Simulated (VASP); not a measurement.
# MgZrH4 (P4/mmm) in VASP: a series of runs

The runs below take MgZrH4 through relaxation of cell and atoms, single point, with PBE.

Program: VASP 6.6.1. These are calculated values, not measurements. Logs are shortened: lines on timing, memory, paths and dates and some standing lists are left out, and cuts for length are marked.

## 1. The cell of the first run

It takes space group P4/mmm (No. 123, tetragonal). The conventional cell has a = 3.815 Å, b = 3.815 Å, c = 4.529 Å, α = 90.00°, β = 90.00°, γ = 90.00°. Mg (site symmetry 4/mmm) has 8 H at 2.10 Å within 2.8 Å. Within 3.1 Å of Zr (site symmetry 4/mmm) lie 8 H at 2.35 Å. H (site symmetry 2mm) has 1 H at 1.77 Å and 2 Mg at 2.10 Å and 2 Zr at 2.35 Å within 2.4 Å.

The cell was generated, and may not be a known phase.

## 2. Relaxation of cell and atoms, PBE

Input file INCAR:

```
PREC = Accurate ; ENCUT = 600
EDIFF = 1E-7 ; ISMEAR = 0
SIGMA = 0.15 ; LREAL = F
LASPH = T ; NELM = 120
ALGO = Normal ; ISIF = 3
LWAVE = F ; LCHARG = F
GGA = PE ; IBRION = 2
NSW = 36 ; EDIFFG = -0.08
GGA_COMPAT = F ; NELMIN = 4
```

Input file KPOINTS:

```
Automatic mesh
0
Gamma
  3 3 3
```

Input file POSCAR:

```
MgZrH4
1.0
    3.8148931800      0.0000000000      0.0000000000
    0.0000000000      3.8148931800      0.0000000000
    0.0000000000      0.0000000000      4.5288623100
Mg Zr H
1 1 4
Direct
    0.5000000000      0.5000000000      0.0000000000
    0.0000000000      0.0000000000      0.5000000000
    0.0000000000      0.5000000000      0.8046846100
    0.5000000000      0.0000000000      0.8046846100
    0.0000000000      0.5000000000      0.1953153900
    0.5000000000      0.0000000000      0.1953153900
```

Potentials or basis: VASP PAW PBE potentials, release 64 (Mg, Zr_sv, H).

Launch:

```bash
cat potpaw_PBE.64/Mg/POTCAR potpaw_PBE.64/Zr_sv/POTCAR potpaw_PBE.64/H/POTCAR > POTCAR
mpirun -np 1 vasp_std > vasp.out
```

OUTCAR:

```text
PREC = Accurate
   ENCUT = 600
   EDIFF = 1E-7
   ISMEAR = 0
   LREAL = F
   LASPH = T
   NELM = 120
   ISIF = 3
   GGA = PE
   IBRION = 2
   NSW = 36
   EDIFFG = -0.08
   NELMIN = 4

 ion  position               nearest neighbor table
   1  0.500  0.500  0.000-   3 2.10   4 2.10   5 2.10   6 2.10   4 2.10   6 2.10   3 2.10   5 2.10
                             2 3.52   2 3.52   2 3.52   2 3.52   2 3.52   2 3.52   2 3.52   2 3.52
   2  0.000  0.000  0.500-   3 2.35   4 2.35   5 2.35   6 2.35   3 2.35   5 2.35   4 2.35   6 2.35
                             1 3.52   1 3.52   1 3.52   1 3.52   1 3.52   1 3.52   1 3.52   1 3.52
   3  0.000  0.500  0.805-   1 2.10   1 2.10   2 2.35   2 2.35
   4  0.500  0.000  0.805-   1 2.10   1 2.10   2 2.35   2 2.35
   5  0.000  0.500  0.195-   1 2.10   1 2.10   2 2.35   2 2.35
   6  0.500  0.000  0.195-   1 2.10   1 2.10   2 2.35   2 2.35

  LATTYP: Found a simple tetragonal cell.
 ALAT       =     3.8148931800
 C/A-ratio  =     1.1871531118

  Lattice vectors:

 A1 = (   3.8148931800,   0.0000000000,   0.0000000000)
 A2 = (   0.0000000000,   3.8148931800,   0.0000000000)
 A3 = (   0.0000000000,   0.0000000000,   4.5288623100)

Analysis of symmetry for initial positions (statically):
=====================================================================
 Subroutine PRICEL returns:
 Original cell was already a primitive cell.

 Routine SETGRP: Setting up the symmetry group for a
 simple tetragonal supercell.

 Subroutine GETGRP returns: Found 16 space group operations
 (whereof 16 operations were pure point group operations)
 out of a pool of 16 trial point group operations.

The static configuration has the point symmetry D_4h.

Analysis of symmetry for dynamics (positions and initial velocities):
=====================================================================
 Subroutine PRICEL returns:
 Original cell was already a primitive cell.

 Routine SETGRP: Setting up the symmetry group for a
 simple tetragonal supercell.

 Subroutine GETGRP returns: Found 16 space group operations
 (whereof 16 operations were pure point group operations)
 out of a pool of 16 trial point group operations.

The dynamic configuration has the point symmetry D_4h.

 Subroutine INISYM returns: Found 16 space group operations
 (whereof 16 operations are pure point group operations),
 and found     1 'primitive' translations

----------------------------------------------------------------------------------------

                                     Primitive cell

  volume of cell :      65.9104

  direct lattice vectors                    reciprocal lattice vectors
     3.814893180  0.000000000  0.000000000     0.262130538  0.000000000  0.000000000
     0.000000000  3.814893180  0.000000000     0.000000000  0.262130538  0.000000000
     0.000000000  0.000000000  4.528862310     0.000000000  0.000000000  0.220806006

  length of vectors
     3.814893180  3.814893180  4.528862310     0.262130538  0.262130538  0.220806006

  position of ions in fractional coordinates (direct lattice)
     0.500000000  0.500000000  0.000000000
     0.000000000  0.000000000  0.500000000
     0.000000000  0.500000000  0.804684610
     0.500000000  0.000000000  0.804684610
     0.000000000  0.500000000  0.195315390
     0.500000000  0.000000000  0.195315390

  ion indices of the primitive-cell ions
   primitive index   ion index
                 1           1
                 2           2
                 3           3
                 4           4
                 5           5
                 6           6

----------------------------------------------------------------------------------------

 KPOINTS: Automatic mesh

Automatic generation of k-mesh.
 Grid dimensions read from file:
 generate k-points for:    3    3    3

 Generating k-lattice:

  Cartesian coordinates                     Fractional coordinates (reciprocal lattice)
     0.087376846  0.000000000  0.000000000     0.333333333  0.000000000  0.000000000
     0.000000000  0.087376846  0.000000000     0.000000000  0.333333333  0.000000000
     0.000000000  0.000000000  0.073602002     0.000000000  0.000000000  0.333333333

  Length of vectors
     0.087376846  0.087376846  0.073602002

  Shift w.r.t. Gamma in fractional coordinates (k-lattice)
     0.000000000  0.000000000  0.000000000

 Subroutine IBZKPT returns following result:
 ===========================================

 Found      6 irreducible k-points:

 Following reciprocal coordinates:
            Coordinates               Weight
  0.000000  0.000000  0.000000      1.000000
  0.333333  0.000000  0.000000      4.000000
  0.333333  0.333333  0.000000      4.000000
  0.000000  0.000000  0.333333      2.000000
  0.333333  0.000000  0.333333      8.000000
  0.333333  0.333333  0.333333      8.000000
   k-points           NKPTS =      6   k-points in BZ     NKDIM =      6   number of bands    NBANDS=     13
   number of dos      NEDOS =    301   number of ions     NIONS =      6
   total plane-waves  NPLWV =  32400
   dimension x,y,z NGX =    30 NGY =   30 NGZ =   36
   dimension x,y,z NGXF=    60 NGYF=   60 NGZF=   72
   ions per type =               1   1   4
   NGX,Y,Z   is equivalent  to a cutoff of  13.07, 13.07, 13.21 a.u.
   NGXF,Y,Z  is equivalent  to a cutoff of  26.15, 26.15, 26.43 a.u.
 SYSTEM =  unknown system
   PREC   = accura    normal or accurate (medium, high low for compatibility)
   ISTART =      0    job   : 0-new  1-cont  2-samecut
   ICHARG =      2    charge: 1-file 2-atom 10-const
   ISPIN  =      1    spin polarized calculation?
   LNONCOLLINEAR =      F non collinear calculations
   LSORBIT =      F    spin-orbit coupling
   LASPH  =      T    aspherical Exc in radial PAW
   ENCUT  =  600.0 eV  44.10 Ry    6.64 a.u.   7.62  7.62  9.05*2*pi/ulx,y,z
   NELM   =    120;   NELMIN=  4; NELMDL= -5     # of ELM steps
   EDIFF  = 0.1E-06   stopping-criterion for ELM
   LREAL  =      F    real-space projection
   EDIFFG = -.8E-01   stopping-criterion for IOM
   NSW    =     36    number of steps for IOM
   IBRION =      2    ionic relax: 0-MD 1-quasi-New 2-CG
   NFREE  =      1    steps in history (QN), initial steepest desc. (CG)
   ISIF   =      3    stress and relaxation
   ISYM   =      2    0-nonsym 1-usesym 2-fastsym
   POTIM  = 0.5000    time-step for ionic-motion
   TEBEG  =    0.0;   TEEND  =   0.0 temperature during run
   PSTRESS=    0.0 pullay stress
   NELECT =      18.0000    total number of electrons
   NUPDOWN=      -1.0000    fix difference up-down
   EMIN   =  10.00;   EMAX   =-10.00  energy-range for DOS
   EFERMI =   0.00;   METHOD = LEGACY
   ISMEAR =     0;   SIGMA  =   0.15  broadening in eV -4-tet -1-fermi 0-gaus
   EFERMI_NEDOS =   21; number of points for ismear=-14 and -15
   IALGO  =     38    algorithm
   IMIX   =      4    mixing-type and parameters
     AMIX     =   0.40;   BMIX     =  1.00
     AMIX_MAG =   1.60;   BMIX_MAG =  1.00
  volume/ion in A,a.u.               =      10.99        74.13
  Fermi-wavevector in a.u.,A,eV,Ry     =   1.062138  2.007150 15.349244  1.128138
  Thomas-Fermi vector in A             =   2.197579
   LORBIT       =      0    0 simple, 1 ext, 2 COOP (PROOUT), +10 PAW based schemes
   GGA     = PE    functional components
   LHFCALC =     F    Hartree Fock is set to
   AEXX    =    0.0000 exact exchange contribution
   IVDW    =     0    specifies the selected vdW correction
   LEPSILON=     F    determine dielectric tensor
   LRPA    =     F    only Hartree local field effects (RPA)
 conjugate gradient relaxation of ions
 non-spin polarized calculation
 Gauss-broadening in eV      SIGMA  =   0.15
  energy-cutoff  :      600.00
  volume of cell :       65.91
 maximum number of plane-waves:      2209
 NGX is ok and might be reduce to    30

--------------------------------------- Ionic step        1  -------------------------------------------

 number of electron      18.0000003 magnetization

 Free energy of the ion-electron system (eV)
  ---------------------------------------------------
  ext. energy  EPLUGINS =         0.00000000
  ---------------------------------------------------
  free energy    TOTEN  =       -23.74059981 eV

  energy without entropy =      -23.69278831  energy(sigma->0) =      -23.71669406

 E-fermi :   4.6889     XC(G=0):  -9.4617

 val. band max:        4.5956774991   @ k =   0.0000   0.0000   0.3333
 cond. band min:       4.7085361932   @ k =   0.3333   0.3333   0.3333
 fundamental gap:      0.1128586941
 Fermi energy:         4.6889246035

 k-point     1 :       0.0000    0.0000    0.0000
  band No.  band energies     occupation
      1     -45.6608      2.00000
      2     -23.5951      2.00000
      3     -23.5951      2.00000
      4     -23.5696      2.00000
      5      -4.7311      2.00000
      6      -0.5730      2.00000
      7       1.0225      2.00000
      8       3.0071      2.00000
      9       4.7703      0.44322
     10       5.3328      0.00000
     11       5.3328      0.00000
     12       6.0885      0.00000
     13       6.3267      0.00000
[... 117 lines left out ...]
--------------------------------------- Ionic step        2  -------------------------------------------

 number of electron      17.9999999 magnetization

 E-fermi :   5.7366     XC(G=0):  -9.9886

 val. band max:        5.6053195747   @ k =   0.0000   0.0000   0.0000
 cond. band min:       5.7807089870   @ k =   0.3333   0.3333   0.3333
 fundamental gap:      0.1753894124
 Fermi energy:         5.7366159220

 k-point     1 :       0.0000    0.0000    0.0000
  band No.  band energies     occupation
      1     -44.2941      2.00000
      2     -22.2809      2.00000
      3     -22.2195      2.00000
      4     -22.2195      2.00000
      5      -4.3705      2.00000
      6       0.1486      2.00000
      7       1.4269      2.00000
      8       3.6528      2.00000
      9       5.6053      1.78424
     10       6.5422      0.00000
     11       6.5422      0.00000
     12       7.6570      0.00000
     13       7.9969      0.00000
[... 151 lines left out ...]
  FREE ENERGIE OF THE ION-ELECTRON SYSTEM (eV)
  ---------------------------------------------------
  free  energy   TOTEN  =       -25.1784472465 eV

  energy  without entropy=      -25.1406989363  energy(sigma->0) =      -25.15957309

[... ionic steps 4 to 10 ...]

--------------------------------------- Ionic step       11  -------------------------------------------

 number of electron      17.9999996 magnetization

------------------------ aborting loop because EDIFF is reached ----------------------------------------
[... 75 lines left out ...]
--------------------------------------- Ionic step       13  -------------------------------------------

 number of electron      17.9999997 magnetization

 Free energy of the ion-electron system (eV)
  ---------------------------------------------------
  ext. energy  EPLUGINS =         0.00000000
  ---------------------------------------------------
  free energy    TOTEN  =       -25.70032273 eV

  energy without entropy =      -25.69986609  energy(sigma->0) =      -25.70009441

 E-fermi :   6.1348     XC(G=0): -10.2636

 val. band max:        5.8874017561   @ k =   0.0000   0.0000   0.0000
 cond. band min:       6.4324433131   @ k =   0.3333   0.3333   0.0000
 fundamental gap:      0.5450415570
 Fermi energy:         6.1347689911

 k-point     1 :       0.0000    0.0000    0.0000
  band No.  band energies     occupation
      1     -43.1616      2.00000
      2     -21.3174      2.00000
      3     -20.9582      2.00000
      4     -20.9582      2.00000
      5      -4.0512      2.00000
      6       0.0864      2.00000
      7       1.3787      2.00000
      8       3.5113      2.00000
      9       5.8874      1.98031
     10       7.7053      0.00000
     11       7.7053      0.00000
     12       9.2614      0.00000
     13       9.6861      0.00000
[... 111 lines left out ...]
  FREE ENERGIE OF THE ION-ELECTRON SYSTEM (eV)
  ---------------------------------------------------
  free  energy   TOTEN  =       -25.7003227329 eV

  energy  without entropy=      -25.6998660875  energy(sigma->0) =      -25.70009441

 reached required accuracy - stopping structural energy minimisation
```

Run time: 2.3 min. Hardware: 1 thread of Intel Xeon 8481C, shared host; peak memory 0.18 GiB.

What came out:

```yaml
Free_energy: -25.7003 eV
Relaxed_volume: 8.80 Å³/atom
Relaxed_cell: a = 3.233 Å, b = 3.233 Å, c = 5.051 Å, α = 90.00°, β = 90.00°, γ = 90.00°
Space_group_after_relaxing_to_0.1_Å: P4/mmm (No. 123)
Energy_gained_by_relaxing: 326.6 meV/atom
Ionic_steps: 13
Pressure_after_relaxing: 0.6 GPa
Largest_force_after_relaxing: 0.039 eV/Å
Band_gap_on_the_k_mesh: 0.55 eV (least direct gap 1.82 eV)
```

Forces in eV/Å, atoms in the order of the input:
```
Mg   0.000  0.000  0.000
Zr   0.000  0.000  0.000
H    0.000  0.000  0.039
H    0.000  0.000  0.039
H    0.000  0.000 -0.039
H    0.000  0.000 -0.039
```

The path:
```
step  energy change (eV)  largest force (eV/Å)  pressure (GPa)  volume (Å³)
   1              0.0000                1.4037          -13.83        65.91
   2             -1.0590                1.1550           -6.49        57.24
   3             -1.4378                0.7501            4.94        50.73
   4             -1.4423                0.6626            7.51        49.70
   5             -1.7291                0.2075            5.68        50.78
   6             -1.8326                0.2312            4.59        51.76
   7             -1.8381                0.3827            4.29        52.08
   8             -1.9113                0.1809           -1.75        54.84
   9             -1.9116                0.1669           -2.12        55.03
  10             -1.9451                0.0950           -1.76        54.44
  11             -1.9559                0.0304           -1.41        53.95
  12             -1.9562                0.0178           -1.34        53.86
  13             -1.9597                0.0393            0.60        52.80
```

Final structure:
```cif
data_structure
_symmetry_space_group_name_H-M 'P 1'
_symmetry_Int_Tables_number 1
_cell_length_a 3.2334
_cell_length_b 3.2334
_cell_length_c 5.0507
_cell_angle_alpha 90.000
_cell_angle_beta 90.000
_cell_angle_gamma 90.000
_cell_volume 52.80
loop_
_atom_site_label
_atom_site_type_symbol
_atom_site_fract_x
_atom_site_fract_y
_atom_site_fract_z
_atom_site_occupancy
Mg1 Mg 0.50000 0.50000 0.00000 1
Zr1 Zr 0.00000 0.00000 0.50000 1
H1 H 0.00000 0.50000 0.75745 1
H2 H 0.50000 0.00000 0.75745 1
H3 H 0.00000 0.50000 0.24255 1
H4 H 0.50000 0.00000 0.24255 1
```

Levels at points of the mesh, in eV from the valence-band top:
| k point | band 5 | band 6 | band 7 | band 8 | band 9 | band 10 | band 11 | band 12 | band 13 |
| --- | --- | --- | --- | --- | --- | --- | --- | --- | --- |
| (0.00, 0.00, 0.00) | -9.94 | -5.80 | -4.51 | -2.38 | 0.00 | 1.82 | 1.82 | 3.37 | 3.80 |

Caveat: the k points lie up to 0.65 Å⁻¹ apart in the final cell; the volume moved by over 15 % at a fixed basis, so the end points are rough; the relaxation stopped at a loose force limit of 0.08 eV/Å, so its end isn't a converged minimum. A k mesh can miss the band edges.

(Continued in part 2 of 2.)

The gap in the log of VASP goes by the Fermi energy; the results here count the filled bands.